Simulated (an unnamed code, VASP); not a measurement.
## One calculation of B3Pb, two programs

```
B Pb
1.0
     3.77846    0.00000    0.00000
     0.00000    3.77846    0.00000
     0.00000    0.00000    3.77846
B Pb
3 1
Direct
  0.00000 0.50000 0.50000
  0.50000 0.00000 0.50000
  0.50000 0.50000 0.00000
  0.00000 0.00000 0.00000
```

Alike in both runs: functional r2SCAN; k mesh 6 × 6 × 6; occupations gaussian, width 0.1 eV; no spin polarisation.

The unnamed code relaxed the structure, and its values are those at the end. VASP's run is a single point on that final structure, the one shown.

|  | VASP | unnamed code |
| --- | --- | --- |
| version | VASP 6.6.1 | unnamed code |
| potentials or method | VASP PAW PBE potentials, release 64 (B, Pb_d) | scalar-relativistic, plane waves, PAW |
| plane-wave cutoff (eV) | 520 | 500 |
| valence electrons in the cell | 23 | 23 |

VASP gave:

```
gap on the k mesh at the Fermi level (eV) : none
pressure (GPa)                            : 0.3
```

Estimate the unnamed code's values.

gap on the k mesh at the Fermi level (eV): none; pressure (GPa): 0.1.

VASP's potentials were made for PBE, not for r2SCAN. A gap of «none» marks a metal or a gap that the smearing closes. With one functional, cell and mesh, what is left measures potentials, basis and numerics.

Neither program's run includes spin-orbit coupling.

Time and hardware:

|  | unnamed code | VASP |
| --- | --- | --- |
| wall time | 17 s | not given |
| run on | 1 thread | 1 core |
| processor | Arm Neoverse V2 | virtual AMD Turin |
| launch command | `dft run input.yaml --threads 1 --pin off --max-ram 2560MiB --backend cpu --events-out ev --progress --plain --runs-dir out` | `mpirun -np 1 vasp_std > vasp.out` |

Each time is that of a single run on a shared host, so it is rough. The unnamed code's time covers its whole relaxation, of 5 steps. The unnamed code was a development build. These times show the scale of the cost.
